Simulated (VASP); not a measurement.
# VN2 (I4/mcm) in VASP: notebook

The runs below take VN2 through single point, with PBEsol.

All numbers are computed with VASP 6.6.1; they aren't measurements. Logs are shortened: lines on timing, memory, paths and dates and some standing lists are left out, and cuts for length are marked.

### 1 The cell of the first run

Symmetry: I4/mcm, No. 140, tetragonal system. Conventional cell: a = 4.301 Å, b = 4.301 Å, c = 4.983 Å, α = 90.00°, β = 90.00°, γ = 90.00°. Within 2.8 Å of V (site symmetry 422) lie 8 N at 2.13 Å and 2 V at 2.49 Å. N (site symmetry m2m) has 1 N at 1.40 Å within 1.9 Å.

### 2 Single point, PBEsol

INCAR

```
PREC = Accurate
ENCUT = 600
EDIFF = 1E-6
ISMEAR = 0
SIGMA = 0.4
LREAL = F
LASPH = T
NELM = 120
ALGO = Normal
ISIF = 2
LWAVE = F
LCHARG = F
GGA = PS
NBANDS = 32
GGA_COMPAT = F
```

KPOINTS

```
regular mesh
0
Gamma
  6 6 6
```

POSCAR

```
VN2
1.0
   -2.1507500000      2.1507500000      2.4913500000
    2.1507500000     -2.1507500000      2.4913500000
    2.1507500000      2.1507500000     -2.4913500000
V N
2 4
Direct
    0.2500000000      0.2500000000      0.0000000000
    0.7500000000      0.7500000000      0.0000000000
    0.1151000000      0.6151000000      0.7302000000
    0.6151000000      0.8849000000      0.5000000000
    0.8849000000      0.3849000000      0.2698000000
    0.3849000000      0.1151000000      0.5000000000
```

Potentials or basis: VASP PAW PBE potentials, release 64 (V_sv, N).

On the command line:

```bash
> cat potpaw_PBE.64/V_sv/POTCAR potpaw_PBE.64/N/POTCAR > POTCAR
> mpirun -np 1 vasp_std > vasp.out
```

OUTCAR:

```text
PREC = Accurate
   ENCUT = 600
   EDIFF = 1E-6
   ISMEAR = 0
   LREAL = F
   LASPH = T
   NELM = 120
   ISIF = 2
   GGA = PS

 ion  position               nearest neighbor table
   1  0.250  0.250  0.000-   5 2.13   3 2.13   4 2.13   6 2.13   6 2.13   3 2.13   4 2.13   5 2.13
                             2 2.49   2 2.49
   2  0.750  0.750  0.000-   5 2.13   3 2.13   4 2.13   6 2.13   4 2.13   6 2.13   3 2.13   5 2.13
                             1 2.49   1 2.49
   3  0.115  0.615  0.730-   5 1.40   1 2.13   1 2.13   2 2.13   2 2.13
   4  0.615  0.885  0.500-   6 1.40   2 2.13   1 2.13   2 2.13   1 2.13
   5  0.885  0.385  0.270-   3 1.40   2 2.13   1 2.13   2 2.13   1 2.13
   6  0.385  0.115  0.500-   4 1.40   1 2.13   2 2.13   1 2.13   2 2.13

  LATTYP: Found a body centered tetragonal cell.
 ALAT       =     4.3015000000
 C/A-ratio  =     1.1583633616

  Lattice vectors:

 A1 = (  -2.1507500000,   2.1507500000,   2.4913500000)
 A2 = (   2.1507500000,  -2.1507500000,   2.4913500000)
 A3 = (   2.1507500000,   2.1507500000,  -2.4913500000)

Analysis of symmetry for initial positions (statically):
=====================================================================
 Subroutine PRICEL returns:
 Original cell was already a primitive cell.

 Routine SETGRP: Setting up the symmetry group for a
 body centered tetragonal supercell.

 Subroutine GETGRP returns: Found 16 space group operations
 (whereof  8 operations were pure point group operations)
 out of a pool of 16 trial point group operations.

The static configuration has the point symmetry C_4h.
 The point group associated with its full space group is D_4h.

Analysis of symmetry for dynamics (positions and initial velocities):
=====================================================================
 Subroutine PRICEL returns:
 Original cell was already a primitive cell.

 Routine SETGRP: Setting up the symmetry group for a
 body centered tetragonal supercell.

 Subroutine GETGRP returns: Found 16 space group operations
 (whereof  8 operations were pure point group operations)
 out of a pool of 16 trial point group operations.

The dynamic configuration has the point symmetry C_4h.
 The point group associated with its full space group is D_4h.

 Subroutine INISYM returns: Found 16 space group operations
 (whereof  8 operations are pure point group operations),
 and found     1 'primitive' translations

----------------------------------------------------------------------------------------

                                     Primitive cell

  volume of cell :      46.0972

  direct lattice vectors                    reciprocal lattice vectors
    -2.150750000  2.150750000  2.491350000     0.000000000  0.232477043  0.200694403
     2.150750000 -2.150750000  2.491350000     0.232477043  0.000000000  0.200694403
     2.150750000  2.150750000 -2.491350000     0.232477043  0.232477043  0.000000000

  length of vectors
     3.931701406  3.931701406  3.931701406     0.307121830  0.307121830  0.328772187

  position of ions in fractional coordinates (direct lattice)
     0.250000000  0.250000000  0.000000000
     0.750000000  0.750000000  0.000000000
     0.115100000  0.615100000  0.730200000
     0.615100000  0.884900000  0.500000000
     0.884900000  0.384900000  0.269800000
     0.384900000  0.115100000  0.500000000

  ion indices of the primitive-cell ions
   primitive index   ion index
                 1           1
                 2           2
                 3           3
                 4           4
                 5           5
                 6           6

----------------------------------------------------------------------------------------

 KPOINTS: regular mesh

Automatic generation of k-mesh.
 Grid dimensions read from file:
 generate k-points for:    6    6    6

 Generating k-lattice:

  Cartesian coordinates                     Fractional coordinates (reciprocal lattice)
     0.000000000  0.038746174  0.033449067     0.166666667  0.000000000  0.000000000
     0.038746174  0.000000000  0.033449067     0.000000000  0.166666667  0.000000000
     0.038746174  0.038746174  0.000000000     0.000000000  0.000000000  0.166666667

  Length of vectors
     0.051186972  0.051186972  0.054795364

  Shift w.r.t. Gamma in fractional coordinates (k-lattice)
     0.000000000  0.000000000  0.000000000

 Subroutine IBZKPT returns following result:
 ===========================================

 Found     30 irreducible k-points:

 Following reciprocal coordinates:
            Coordinates               Weight
  0.000000  0.000000  0.000000      1.000000
  0.166667 -0.000000  0.000000      8.000000
  0.333333 -0.000000  0.000000      8.000000
  0.500000  0.000000  0.000000      4.000000
  0.166667  0.166667  0.000000      8.000000
  0.333333  0.166667  0.000000     16.000000
[... 16 lines left out ...]
 -0.333333 -0.333333  0.166667      8.000000
 -0.166667 -0.333333  0.166667      8.000000
 [... further k-points ...]
   k-points           NKPTS =     30   k-points in BZ     NKDIM =     30   number of bands    NBANDS=     32
   number of dos      NEDOS =    301   number of ions     NIONS =      6
   total plane-waves  NPLWV =  32768
   dimension x,y,z NGX =    32 NGY =   32 NGZ =   32
   dimension x,y,z NGXF=    64 NGYF=   64 NGZF=   64
   ions per type =               2   4
   NGX,Y,Z   is equivalent  to a cutoff of  13.53, 13.53, 13.53 a.u.
   NGXF,Y,Z  is equivalent  to a cutoff of  27.06, 27.06, 27.06 a.u.
 SYSTEM =  unknown system
   PREC   = accura    normal or accurate (medium, high low for compatibility)
   ISTART =      0    job   : 0-new  1-cont  2-samecut
   ICHARG =      2    charge: 1-file 2-atom 10-const
   ISPIN  =      1    spin polarized calculation?
   LNONCOLLINEAR =      F non collinear calculations
   LSORBIT =      F    spin-orbit coupling
   LASPH  =      T    aspherical Exc in radial PAW
   ENCUT  =  600.0 eV  44.10 Ry    6.64 a.u.   7.85  7.85  7.85*2*pi/ulx,y,z
   NELM   =    120;   NELMIN=  2; NELMDL= -5     # of ELM steps
   EDIFF  = 0.1E-05   stopping-criterion for ELM
   LREAL  =      F    real-space projection
   EDIFFG = 0.1E-04   stopping-criterion for IOM
   NSW    =      0    number of steps for IOM
   IBRION =     -1    ionic relax: 0-MD 1-quasi-New 2-CG
   NFREE  =      0    steps in history (QN), initial steepest desc. (CG)
   ISIF   =      2    stress and relaxation
   ISYM   =      2    0-nonsym 1-usesym 2-fastsym
   POTIM  = 0.5000    time-step for ionic-motion
   TEBEG  =    0.0;   TEEND  =   0.0 temperature during run
   PSTRESS=    0.0 pullay stress
   NELECT =      46.0000    total number of electrons
   NUPDOWN=      -1.0000    fix difference up-down
   EMIN   =  10.00;   EMAX   =-10.00  energy-range for DOS
   EFERMI =   0.00;   METHOD = LEGACY
   ISMEAR =     0;   SIGMA  =   0.40  broadening in eV -4-tet -1-fermi 0-gaus
   EFERMI_NEDOS =   21; number of points for ismear=-14 and -15
   IALGO  =     38    algorithm
   IMIX   =      4    mixing-type and parameters
     AMIX     =   0.40;   BMIX     =  1.00
     AMIX_MAG =   1.60;   BMIX_MAG =  1.00
  volume/ion in A,a.u.               =       7.68        51.85
  Fermi-wavevector in a.u.,A,eV,Ry     =   1.635947  3.091492 36.413581  2.676323
  Thomas-Fermi vector in A             =   2.727335
   LORBIT       =      0    0 simple, 1 ext, 2 COOP (PROOUT), +10 PAW based schemes
   GGA     = PS    functional components
   LHFCALC =     F    Hartree Fock is set to
   AEXX    =    0.0000 exact exchange contribution
   IVDW    =     0    specifies the selected vdW correction
   LEPSILON=     F    determine dielectric tensor
   LRPA    =     F    only Hartree local field effects (RPA)
 non-spin polarized calculation
 Gauss-broadening in eV      SIGMA  =   0.40
  energy-cutoff  :      600.00
  volume of cell :       46.10
 maximum number of plane-waves:      1561
   NGX = 15   NGY = 15   NGZ = 15

 number of electron      45.9999996 magnetization

 Free energy of the ion-electron system (eV)
  ---------------------------------------------------
  ext. energy  EPLUGINS =         0.00000000
  ---------------------------------------------------
  free energy    TOTEN  =       -57.03751994 eV

  energy without entropy =      -56.85026767  energy(sigma->0) =      -56.94389381

 E-fermi :  11.2692     XC(G=0): -13.8842

 val. band max:       11.2542921928   @ k =   0.5000   0.5000   0.5000
 cond. band min:      11.2747328930   @ k =  -0.3333   0.5000   0.3333
 fundamental gap:      0.0204407002
 Fermi energy:        11.2692370041

 k-point     1 :       0.0000    0.0000    0.0000
  band No.  band energies     occupation
      1     -53.9963      2.00000
      2     -53.8308      2.00000
      3     -28.2296      2.00000
      4     -27.9497      2.00000
      5     -27.9497      2.00000
      6     -27.9391      2.00000
[... 24 lines left out ...]
     31      13.6417      0.00000
     32      15.8415      0.00000

 k-point     2 :       0.1667   -0.0000    0.0000
  band No.  band energies     occupation
      1     -53.9851      2.00000
      2     -53.8417      2.00000
      3     -28.1762      2.00000
      4     -27.9521      2.00000
      5     -27.9511      2.00000
      6     -27.9442      2.00000
[... 24 lines left out ...]
     31      14.0065      0.00000
     32      15.4217      0.00000
[... 733 lines left out ...]
     31      14.3600      0.00000
     32      15.1651      0.00000

 k-point    24 :      -0.1667   -0.3333    0.1667
  band No.  band energies     occupation
      1     -53.9255      2.00000
      2     -53.9007      2.00000
      3     -28.0177      2.00000
      4     -28.0159      2.00000
      5     -27.8923      2.00000
      6     -27.8895      2.00000
[... 24 lines left out ...]
     31      14.4886      0.00000
     32      14.9551      0.00000

 [... further k-points ...]

------------------------ aborting loop because EDIFF is reached ----------------------------------------

  FORCE on cell =-STRESS in cart. coord.  units (eV):
  Direction    XX          YY          ZZ          XY          YZ          ZX
  --------------------------------------------------------------------------------------
  -------------------------------------------------------------------------------------
  Total       -3.2408213     -3.2408213     -2.6479468      0.0000000      0.0000000      0.0000000
  in kB     -112.6395928   -112.6395928    -92.0333504      0.0000000      0.0000000      0.0000000
  external PRESSURE =    -105.7708454 kB  Pullay stress =       0.0000000 kB

 VOLUME and BASIS-vectors are now :
 -----------------------------------------------------------------------------
  energy-cutoff  :      600.00
  volume of cell :       46.10
      direct lattice vectors                 reciprocal lattice vectors
    -2.150750000  2.150750000  2.491350000     0.000000000  0.232477043  0.200694403
     2.150750000 -2.150750000  2.491350000     0.232477043  0.000000000  0.200694403
     2.150750000  2.150750000 -2.491350000     0.232477043  0.232477043  0.000000000

 POSITION                                       TOTAL-FORCE (eV/Angst)
 -----------------------------------------------------------------------------------
      0.00000      0.00000      1.24568         0.000000     -0.000000      0.000000
      0.00000      0.00000      3.73703         0.000000     -0.000000      0.000000
      2.64585      0.49510      0.00000        -0.268499     -0.268499      0.000000
      1.65565      0.49510      2.49135         0.268499     -0.268499     -0.000000
     -0.49510      1.65565      2.49135         0.268499      0.268499      0.000000
      0.49510      1.65565      0.00000        -0.268499      0.268499      0.000000
 -----------------------------------------------------------------------------------
    total drift:                               -0.000000      0.000000     -0.000000

  FREE ENERGIE OF THE ION-ELECTRON SYSTEM (eV)
  ---------------------------------------------------
  free  energy   TOTEN  =       -57.0375199395 eV

  energy  without entropy=      -56.8502676715  energy(sigma->0) =      -56.94389381
```

It took 40 s on 1 thread of Intel Xeon 8481C, shared host; peak memory 0.2 GiB.

Results:

| Property | Result |
| --- | --- |
| Free energy | -57.0375 eV |
| Pressure | -10.6 GPa |
| Largest force | 0.380 eV/Å |
| Band gap on the k mesh | zero (bands 23 and 24 overlap by 0.27 eV) |

Forces in eV/Å, atoms in the order of the input:
```
V    0.000  0.000  0.000
V    0.000  0.000  0.000
N   -0.268 -0.268  0.000
N    0.268 -0.268  0.000
N    0.268  0.268  0.000
N   -0.268  0.268  0.000
```

Caveat: the cell stands under tension; so wide a smearing shifts energies and pressures; the PAW data sets were made with another functional, which shifts forces and pressure a little; the run has no spin polarisation. With open d or f shells a metallic result of PBEsol can be an artefact of self-interaction; +U or a hybrid may open a gap.

(Part 1 of 2 ends here.)

The gap in the log of VASP goes by the Fermi energy; the results here count the filled bands.